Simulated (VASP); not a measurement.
MgS, 2 atoms in the cell. It takes space group Fm-3m (No. 225, cubic). The conventional cell has a = 5.203 Å, b = 5.203 Å, c = 5.203 Å, α = 90.00°, β = 90.00°, γ = 90.00°. Mg (site symmetry m-3m) has 6 S at 2.60 Å within 3.4 Å. Within 3.4 Å of S (site symmetry m-3m) lie 6 Mg at 2.60 Å. 

| Item | Value |
| --- | --- |
| Program | VASP 6.6.1 |
| Task | G0W0 quasiparticle levels |
| Functional | LDA |
| Potentials or basis | VASP PAW LDA potentials, release 64 (Mg_GW, S_GW) |
| Cutoff | 500 eV |
| k mesh | 4 × 4 × 4 |
| Occupations | gaussian, width 0.01 eV |
| Spin | no spin polarisation |
| Dipole correction | no |
| GW scheme | G0W0 |
| GW iterations | 1 |
| Cutoff of the response function | 60 |
| Frequency points | 48 |
| Empty bands | 30 |
| Further INCAR settings | ALGO = EVGW0; EDIFF = 1e-08; NBANDS = 34 |

Potentials or basis: VASP PAW LDA potentials, release 64 (Mg_GW, S_GW).

Command:

```console
$ cat potpaw_LDA.64/Mg_GW/POTCAR potpaw_LDA.64/S_GW/POTCAR > POTCAR
$ cp INCAR.step1 INCAR
$ mpirun -np 1 vasp_std > vasp.out
$ cp INCAR.step2 INCAR
$ mpirun -np 1 vasp_std > vasp.out
$ cp INCAR.step3 INCAR
$ mpirun -np 1 vasp_std > vasp.out
```

Hardware: 1 thread of Intel Xeon 8259CL, on a shared host.

Task: How long does it take, and how much memory?

Result: It took 44 s on 1 thread of Intel Xeon 8259CL, with other jobs on the host, peak memory 0.3 GiB. Counts: k points 8.
